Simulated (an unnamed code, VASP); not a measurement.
## TaN: VASP beside the unnamed code

```
CELL_PARAMETERS angstrom
0.00000 2.17476 2.17476
2.17476 0.00000 2.17476
2.17476 2.17476 0.00000
ATOMIC_POSITIONS crystal
Ta 0.00000 0.00000 0.00000
N 0.50000 0.50000 0.50000
```

Alike in both runs: functional LDA; k mesh 8 × 8 × 8; occupations gaussian, width 0.1 eV; no spin polarisation.

The unnamed code relaxed the structure, and its values are those at the end. VASP's run is a single point on that final structure, the one shown.

|  | VASP | unnamed code |
| --- | --- | --- |
| version | VASP 6.6.1 | unnamed code |
| potentials or method | VASP PAW LDA potentials, release 64 (Ta_pv, N), cutoff 600 eV | scalar-relativistic, plane waves, PAW |
| valence electrons in the cell | 16 | 18 |

VASP gave:

```
gap on the k mesh at the Fermi level (eV) : none
pressure (GPa)                            : 1.9
```

**Question.** What did the unnamed code give for the same quantities?

**Answer.** gap on the k mesh at the Fermi level (eV): none; pressure (GPa): -0.3.

LDA's correlation is that of Perdew and Zunger in VASP and of Perdew and Wang (1992) in the unnamed code. A gap of «none» marks a metal or a gap that the smearing closes. VASP's potentials hold 16 valence electrons a cell and the unnamed code's 18, so a difference there can come from the potentials and not from the codes.

Neither program's run includes spin-orbit coupling.

Time and hardware:

- unnamed code: 1 s of wall time on 4 threads of an AMD EPYC 7R13 (Zen 3), started by `dft run input.yaml --threads 4 --pin off --max-ram 46080MiB --backend cpu --events-out ev --progress --plain --runs-dir out`.

Each run was timed once on a host shared with other jobs, which can slow it. The unnamed code's time covers its whole relaxation, of 4 steps. The unnamed code was a development build.
